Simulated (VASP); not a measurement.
Here is a VASP 6.6.1 calculation.

Contents of INCAR:

```
SYSTEM = Ir
PREC = Accurate ; ENCUT = 400
EDIFF = 1E-6 ; ISMEAR = 1
SIGMA = 0.1 ; LREAL = .FALSE.
LASPH = .TRUE. ; NELM = 120
ALGO = Normal ; ISIF = 2
LWAVE = .FALSE. ; LCHARG = .TRUE.
LDIPOL = .TRUE. ; IDIPOL = 3
DIPOL = 0.5 0.5 0.650 ; GGA = PE
LELF = .TRUE. ; LVHAR = .TRUE.
LVACPOTAV = .TRUE. ; NBANDS = 26
GGA_COMPAT = .FALSE. ; NELMDL = -8
```

The input KPOINTS:

```
Automatic mesh
0
G
  15 15 1
  0 0 0
```

POSCAR

```
Ir
1.0
    2.7197522554      0.0000000000      0.0000000000
   -1.3598761277      2.3553745452      0.0000000000
    0.0000000000      0.0000000000     27.5536406592
Ir
4
Direct
    0.3333333333      0.6666666667      0.5281735786
    0.0000000000      1.0000000000      0.6105542164
    0.6666666667      0.3333333333      0.6913092594
    0.3333333333      0.6666666667      0.7709973552
```

Potentials or basis: VASP PAW PBE potentials, release 64 (Ir).

Launch:

```console
$ cat potpaw_PBE.64/Ir/POTCAR > POTCAR
$ mpirun -np 1 vasp_std > vasp.out
```

Question: What does it give for the band gap on the k mesh?

Answer: Zero (bands 18 and 19 overlap by 2.16 eV).

Question: What does it give for the largest force?

Answer: 0.624 eV/Å.

Forces in eV/Å, atoms in the order of the input:
```
Ir   0.000  0.000  0.624
Ir   0.000  0.000 -0.451
Ir   0.000  0.000 -0.226
Ir   0.000  0.000  0.053
```

Caveat: spin-orbit coupling is left out, which moves the levels of the heavy elements.

Cost: the PBE single point behind this (4 atoms in its input) needed 5.4 min of wall time on one MPI rank of Intel Xeon (Emerald Rapids). The host was shared with other jobs.
